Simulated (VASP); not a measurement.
# FeCoC6N6 (Fm-3m) in VASP: single point with PBE

Aim: the single point of FeCoC6N6 with PBE.

Everything below comes from runs of VASP 6.6.1. Logs are shortened: lines on timing, memory, paths and dates and some standing lists are left out, and cuts for length are marked.

**1. The cell of the first run**

Symmetry: Fm-3m, No. 225, cubic system. The conventional cell has a = 10.215 Å, b = 10.215 Å, c = 10.215 Å, α = 90.00°, β = 90.00°, γ = 90.00°. Within 2.7 Å of Fe (site symmetry m-3m) lie 6 N at 2.07 Å. Co (site symmetry m-3m) has 6 C at 1.87 Å within 2.5 Å. C (site symmetry 4mm) has 1 N at 1.17 Å within 1.6 Å. Within 1.6 Å of N (site symmetry 4mm) lie 1 C at 1.17 Å.

**2. Single point, PBE, collinear spin, ferromagnetic start**

Input file INCAR:

```
SYSTEM = FeCoC6N6
PREC = Accurate ; ENCUT = 520
EDIFF = 1E-6 ; ISMEAR = 0
SIGMA = 0.02 ; LREAL = .FALSE.
LASPH = .TRUE. ; NELM = 150
ALGO = Normal ; ISIF = 2
LWAVE = .FALSE. ; LCHARG = .TRUE.
ISPIN = 2 ; MAGMOM = 4.27 0.13 0 0 0 0 0 0 0 0 0 0 0 0
LORBIT = 11 ; LMAXMIX = 4
GGA = PE ; LELF = .TRUE.
LVHAR = .TRUE. ; NBANDS = 52
```

Input file KPOINTS:

```
regular mesh
0
G
  6 6 6
  0 0 0
```

Input file POSCAR:

```
FeCoC6N6
1.0
    0.0000000000      5.1074064858      5.1074064858
    5.1074064858      0.0000000000      5.1074064858
    5.1074064858      5.1074064858      0.0000000000
Fe Co C N
1 1 6 6
Direct
    0.5000000000      0.5000000000      0.5000000000
    0.0000000000      0.0000000000      0.0000000000
    0.8168038698      0.1831961302      0.1831961302
    0.1831961302      0.8168038698      0.1831961302
    0.1831961302      0.1831961302      0.8168038698
    0.1831961302      0.8168038698      0.8168038698
    0.8168038698      0.1831961302      0.8168038698
    0.8168038698      0.8168038698      0.1831961302
    0.7026454303      0.2973545697      0.2973545697
    0.2973545697      0.7026454303      0.2973545697
    0.2973545697      0.2973545697      0.7026454303
    0.2973545697      0.7026454303      0.7026454303
    0.7026454303      0.2973545697      0.7026454303
    0.7026454303      0.7026454303      0.2973545697
```

Potentials or basis: VASP PAW PBE potentials, release 64 (Fe, Co, C, N).

Launch:

```
$ cat potpaw_PBE.64/Fe/POTCAR potpaw_PBE.64/Co/POTCAR potpaw_PBE.64/C/POTCAR potpaw_PBE.64/N/POTCAR > POTCAR
$ mpirun -np 1 vasp_std > vasp.out
```

OUTCAR:

```text
SYSTEM = FeCoC6N6
   PREC = Accurate
   ENCUT = 520
   EDIFF = 1E-6
   ISMEAR = 0
   LREAL = .FALSE.
   LASPH = .TRUE.
   NELM = 150
   ISIF = 2
   ISPIN = 2
   LORBIT = 11
   GGA = PE

 ion  position               nearest neighbor table
   1  0.500  0.500  0.500-   9 2.07  10 2.07  11 2.07  12 2.07  13 2.07  14 2.07
   2  0.000  0.000  0.000-   3 1.87   4 1.87   5 1.87   6 1.87   7 1.87   8 1.87
   3  0.817  0.183  0.183-   9 1.17   2 1.87
   4  0.183  0.817  0.183-  10 1.17   2 1.87
   5  0.183  0.183  0.817-  11 1.17   2 1.87
   6  0.183  0.817  0.817-  12 1.17   2 1.87
   7  0.817  0.183  0.817-  13 1.17   2 1.87
   8  0.817  0.817  0.183-  14 1.17   2 1.87
   9  0.703  0.297  0.297-   3 1.17   1 2.07
  10  0.297  0.703  0.297-   4 1.17   1 2.07
  11  0.297  0.297  0.703-   5 1.17   1 2.07
  12  0.297  0.703  0.703-   6 1.17   1 2.07
  13  0.703  0.297  0.703-   7 1.17   1 2.07
  14  0.703  0.703  0.297-   8 1.17   1 2.07

  LATTYP: Found a face centered cubic cell.
 ALAT       =    10.2148129716

  Lattice vectors:

 A1 = (   0.0000000000,   5.1074064858,   5.1074064858)
 A2 = (   5.1074064858,   0.0000000000,   5.1074064858)
 A3 = (   5.1074064858,   5.1074064858,   0.0000000000)

Analysis of symmetry for initial positions (statically):
=====================================================================
 Subroutine PRICEL returns:
 Original cell was already a primitive cell.

 Routine SETGRP: Setting up the symmetry group for a
 face centered cubic supercell.

 Subroutine GETGRP returns: Found 48 space group operations
 (whereof 48 operations were pure point group operations)
 out of a pool of 48 trial point group operations.

The static configuration has the point symmetry O_h .

Analysis of symmetry for dynamics (positions and initial velocities):
=====================================================================
 Subroutine PRICEL returns:
 Original cell was already a primitive cell.

 Routine SETGRP: Setting up the symmetry group for a
 face centered cubic supercell.

 Subroutine GETGRP returns: Found 48 space group operations
 (whereof 48 operations were pure point group operations)
 out of a pool of 48 trial point group operations.

The dynamic configuration has the point symmetry O_h .

Analysis of structural, dynamic, and magnetic symmetry:
=====================================================================
 Subroutine PRICEL returns:
 Original cell was already a primitive cell.

 Routine SETGRP: Setting up the symmetry group for a
 face centered cubic supercell.

 Subroutine GETGRP returns: Found 48 space group operations
 (whereof 48 operations were pure point group operations)
 out of a pool of 48 trial point group operations.

The overall configuration has the point symmetry O_h .

 Subroutine INISYM returns: Found 48 space group operations
 (whereof 48 operations are pure point group operations),
 and found     1 'primitive' translations

----------------------------------------------------------------------------------------

                                     Primitive cell

  volume of cell :     266.4595

  direct lattice vectors                    reciprocal lattice vectors
     0.000000000  5.107406486  5.107406486    -0.097897044  0.097897044  0.097897044
     5.107406486  0.000000000  5.107406486     0.097897044 -0.097897044  0.097897044
     5.107406486  5.107406486  0.000000000     0.097897044  0.097897044 -0.097897044

  length of vectors
     7.222963521  7.222963521  7.222963521     0.169562655  0.169562655  0.169562655

  position of ions in fractional coordinates (direct lattice)
     0.500000000  0.500000000  0.500000000
     0.000000000  0.000000000  0.000000000
     0.816803870  0.183196130  0.183196130
     0.183196130  0.816803870  0.183196130
     0.183196130  0.183196130  0.816803870
     0.183196130  0.816803870  0.816803870
     0.816803870  0.183196130  0.816803870
     0.816803870  0.816803870  0.183196130
     0.702645430  0.297354570  0.297354570
     0.297354570  0.702645430  0.297354570
     0.297354570  0.297354570  0.702645430
     0.297354570  0.702645430  0.702645430
     0.702645430  0.297354570  0.702645430
     0.702645430  0.702645430  0.297354570
[... 84 lines left out ...]
   IBRION =     -1    ionic relax: 0-MD 1-quasi-New 2-CG
   NFREE  =      0    steps in history (QN), initial steepest desc. (CG)
   ISIF   =      2    stress and relaxation
   ISYM   =      2    0-nonsym 1-usesym 2-fastsym
   POTIM  = 0.5000    time-step for ionic-motion
   TEBEG  =    0.0;   TEEND  =   0.0 temperature during run
   PSTRESS=    0.0 pullay stress
   NELECT =      71.0000    total number of electrons
   NUPDOWN=      -1.0000    fix difference up-down
   EMIN   =  10.00;   EMAX   =-10.00  energy-range for DOS
   EFERMI =   0.00;   METHOD = LEGACY
   ISMEAR =     0;   SIGMA  =   0.02  broadening in eV -4-tet -1-fermi 0-gaus
   EFERMI_NEDOS =   21; number of points for ismear=-14 and -15
   IALGO  =     38    algorithm
   IMIX   =      4    mixing-type and parameters
     AMIX     =   0.40;   BMIX     =  1.00
     AMIX_MAG =   1.60;   BMIX_MAG =  1.00
  volume/ion in A,a.u.               =      19.03       128.44
  Fermi-wavevector in a.u.,A,eV,Ry     =   1.053458  1.990747 15.099386  1.109774
  Thomas-Fermi vector in A             =   2.188580
   LORBIT       =     11    0 simple, 1 ext, 2 COOP (PROOUT), +10 PAW based schemes
   GGA     = PE    functional components
   LHFCALC =     F    Hartree Fock is set to
   AEXX    =    0.0000 exact exchange contribution
   IVDW    =     0    specifies the selected vdW correction
   LEPSILON=     F    determine dielectric tensor
   LRPA    =     F    only Hartree local field effects (RPA)
 spin polarized calculation
 Gauss-broadening in eV      SIGMA  =   0.02
  energy-cutoff  :      520.00
  volume of cell :      266.46
 maximum number of plane-waves:      7239
 NGX is ok and might be reduce to    54
   NGX = 27   NGY = 27   NGZ = 27

 number of electron      71.0000009 magnetization       0.9996858

 Free energy of the ion-electron system (eV)
  ---------------------------------------------------
  ext. energy  EPLUGINS =         0.00000000
  ---------------------------------------------------
  free energy    TOTEN  =      -115.18720183 eV

  energy without entropy =     -115.18026934  energy(sigma->0) =     -115.18373558

 E-fermi :  -2.1514     XC(G=0):  -7.0252

 val. band max:       -2.1516728765   @ k =  -0.3333   0.3333   0.0000
 cond. band min:      -2.1509029250   @ k =   0.5000   0.3333   0.0000
 fundamental gap:      0.0007699516
 Fermi energy:        -2.1513567227

 spin component 1

 k-point     1 :       0.0000    0.0000    0.0000
  band No.  band energies     occupation
      1     -19.1454      1.00000
      2     -18.8837      1.00000
      3     -18.8837      1.00000
      4     -18.8837      1.00000
      5     -18.8017      1.00000
      6     -18.8017      1.00000
[... 789 lines left out ...]
     46       3.6881      0.00000
     47       3.7211      0.00000
 Fermi energy:        -2.1513567227

 spin component 2

 k-point     1 :       0.0000    0.0000    0.0000
  band No.  band energies     occupation
      1     -19.1377      1.00000
      2     -18.8765      1.00000
      3     -18.8765      1.00000
      4     -18.8765      1.00000
      5     -18.7942      1.00000
      6     -18.7942      1.00000
[... 789 lines left out ...]
     46       3.6964      0.00000
     47       3.7247      0.00000
 [bands above 47 left out]

------------------------ aborting loop because EDIFF is reached ----------------------------------------

  FORCE on cell =-STRESS in cart. coord.  units (eV):
  Direction    XX          YY          ZZ          XY          YZ          ZX
  --------------------------------------------------------------------------------------
  -------------------------------------------------------------------------------------
  Total       -7.3129251     -7.3129251     -7.3129251     -0.0000000      0.0000000      0.0000000
  in kB      -43.9714150    -43.9714150    -43.9714150     -0.0000000      0.0000000      0.0000000
  external PRESSURE =     -43.9714150 kB  Pullay stress =       0.0000000 kB

 VOLUME and BASIS-vectors are now :
 -----------------------------------------------------------------------------
  energy-cutoff  :      520.00
  volume of cell :      266.46
      direct lattice vectors                 reciprocal lattice vectors
     0.000000000  5.107406486  5.107406486    -0.097897044  0.097897044  0.097897044
     5.107406486  0.000000000  5.107406486     0.097897044 -0.097897044  0.097897044
     5.107406486  5.107406486  0.000000000     0.097897044  0.097897044 -0.097897044

 POSITION                                       TOTAL-FORCE (eV/Angst)
 -----------------------------------------------------------------------------------
      5.10741      5.10741      5.10741        -0.000000      0.000000      0.000000
      0.00000      0.00000      0.00000         0.000000      0.000000     -0.000000
      1.87131      5.10741      5.10741         0.016956      0.000000      0.000000
      5.10741      1.87131      5.10741         0.000000      0.016956      0.000000
      5.10741      5.10741      1.87131         0.000000      0.000000      0.016956
      8.34350      5.10741      5.10741        -0.016956      0.000000      0.000000
      5.10741      8.34350      5.10741         0.000000     -0.016956      0.000000
      5.10741      5.10741      8.34350         0.000000      0.000000     -0.016956
      3.03742      5.10741      5.10741         1.676568      0.000000      0.000000
      5.10741      3.03742      5.10741         0.000000      1.676568      0.000000
      5.10741      5.10741      3.03742         0.000000      0.000000      1.676568
      7.17739      5.10741      5.10741        -1.676568      0.000000      0.000000
      5.10741      7.17739      5.10741         0.000000     -1.676568      0.000000
      5.10741      5.10741      7.17739         0.000000      0.000000     -1.676568
 -----------------------------------------------------------------------------------
    total drift:                                0.000000      0.000000     -0.000000

  FREE ENERGIE OF THE ION-ELECTRON SYSTEM (eV)
  ---------------------------------------------------
  free  energy   TOTEN  =      -115.1872018261 eV

  energy  without entropy=     -115.1802693414  energy(sigma->0) =     -115.18373558

 total charge

# of ion       s       p       d       tot
------------------------------------------
    1        0.328   0.499   5.992   6.819
    2        0.556   1.070   7.415   9.041
    3        0.945   1.636   0.000   2.581
    4        0.945   1.636   0.000   2.581
    5        0.945   1.636   0.000   2.581
    6        0.945   1.636   0.000   2.581
    7        0.945   1.636   0.000   2.581
    8        0.945   1.636   0.000   2.581
    9        1.288   2.580   0.000   3.868
   10        1.288   2.580   0.000   3.868
   11        1.288   2.580   0.000   3.868
   12        1.288   2.580   0.000   3.868
   13        1.288   2.580   0.000   3.868
   14        1.288   2.580   0.000   3.868
--------------------------------------------------
tot         14.283  26.865  13.407  54.554

 magnetization (x)

# of ion       s       p       d       tot
------------------------------------------
    1        0.004   0.006   0.862   0.872
    2       -0.000  -0.001   0.093   0.092
    3       -0.000   0.004   0.000   0.004
    4       -0.000   0.004   0.000   0.004
    5       -0.000   0.004   0.000   0.004
    6       -0.000   0.004   0.000   0.004
    7       -0.000   0.004   0.000   0.004
    8       -0.000   0.004   0.000   0.004
    9       -0.002  -0.004   0.000  -0.006
   10       -0.002  -0.004   0.000  -0.006
   11       -0.002  -0.004   0.000  -0.006
   12       -0.002  -0.004   0.000  -0.006
   13       -0.002  -0.004   0.000  -0.006
   14       -0.002  -0.004   0.000  -0.006
--------------------------------------------------
tot         -0.012   0.007   0.956   0.951
```

Run time: 17 min. Hardware: 1 thread of Oxide Virtual Turin-like, shared host; peak memory 0.7 GiB.

What came out:

| Item | Value |
| --- | --- |
| Free energy | -115.1872 eV |
| Pressure | -4.4 GPa |
| Largest force | 1.677 eV/Å |
| Band gap on the k mesh | zero (filled and empty bands overlap) |
| Net moment | 1.00 μB per cell |
| Site moments | Fe +0.87; Co +0.09; C +0.00; N -0.01 μB |
| Valence electrons inside the program's atomic spheres | Fe 6.82; Co 9.04; C 2.58; N 3.87 |

Forces in eV/Å, atoms in the order of the input:
```
Fe   0.000  0.000  0.000
Co   0.000  0.000  0.000
C    0.017  0.000  0.000
C    0.000  0.017  0.000
C    0.000  0.000  0.017
C   -0.017  0.000  0.000
C    0.000 -0.017  0.000
C    0.000  0.000 -0.017
N    1.677  0.000  0.000
N    0.000  1.677  0.000
N    0.000  0.000  1.677
N   -1.677  0.000  0.000
N    0.000 -1.677  0.000
N    0.000  0.000 -1.677
```

Caveat: the cell stands under tension; forces of over 1 eV/Å act on the atoms, so gaps and moduli don't describe the material at rest.
